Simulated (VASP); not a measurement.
Here is a VASP 6.6.1 calculation.

The input INCAR:

```
PREC     = Accurate       # precision mode
ENCUT    = 500            # plane-wave cutoff, eV
EDIFF    = 1E-6           # SCF threshold, eV
ISMEAR   = 0              # smearing method
SIGMA    = 0.1            # smearing width, eV
LREAL    = False          # projectors in reciprocal space
LASPH    = True           # aspherical terms in the spheres
NELM     = 120            # most SCF steps
ALGO     = Normal         # electronic algorithm
ISIF     = 2              # what is computed and relaxed
LWAVE    = False          # write WAVECAR
LCHARG   = True           # write CHGCAR
GGA      = PS             # functional
LELF     = True           # ELF
LVHAR    = True         
NBANDS   = 22             # bands
GGA_COMPAT= False
```

Contents of KPOINTS:

```
regular mesh
0
Gamma
  12 12 8
```

Contents of POSCAR:

```
Cl
1.0
    4.0211986744      0.0000000000      0.0000000000
   -2.0105993372      3.4824602057      0.0000000000
    0.0000000000      0.0000000000      8.8082955640
Cl
4
Direct
    0.3333333333      0.6666666667      0.3637534103
    0.6666666667      0.3333333333      0.8637534103
    0.6666666667      0.3333333333      0.6362465897
    0.3333333333      0.6666666667      0.1362465897
```

Potentials or basis: VASP PAW PBE potentials, release 64 (Cl).

The run is started by

```bash
$ cat potpaw_PBE.64/Cl/POTCAR > POTCAR
$ mpirun -np 1 vasp_std > vasp.out
```

Question: What does it give for the band gap on the k mesh?

Answer: 1.62 eV (least direct gap 1.65 eV).

Question: Estimate the largest force.

Answer: 0.162 eV/Å.

Question: What does it give for the pressure?

Answer: -0.3 GPa.

Stress tensor (GPa, compression positive):
```
-0.05  0.00  0.00
 0.00 -0.05  0.00
 0.00  0.00 -0.84
```

Caveat: this functional lacks dispersion, which holds the molecules together, so the pressure and a relaxed volume are unreliable; the PAW data sets were made with another functional, which shifts forces and pressure a little. A k mesh can miss the band edges.

Time and hardware: the PBEsol single point behind this (4 atoms in its input) took 3.2 min of wall time on one MPI rank of virtual AMD Turin. The host was shared, so the time is rough.
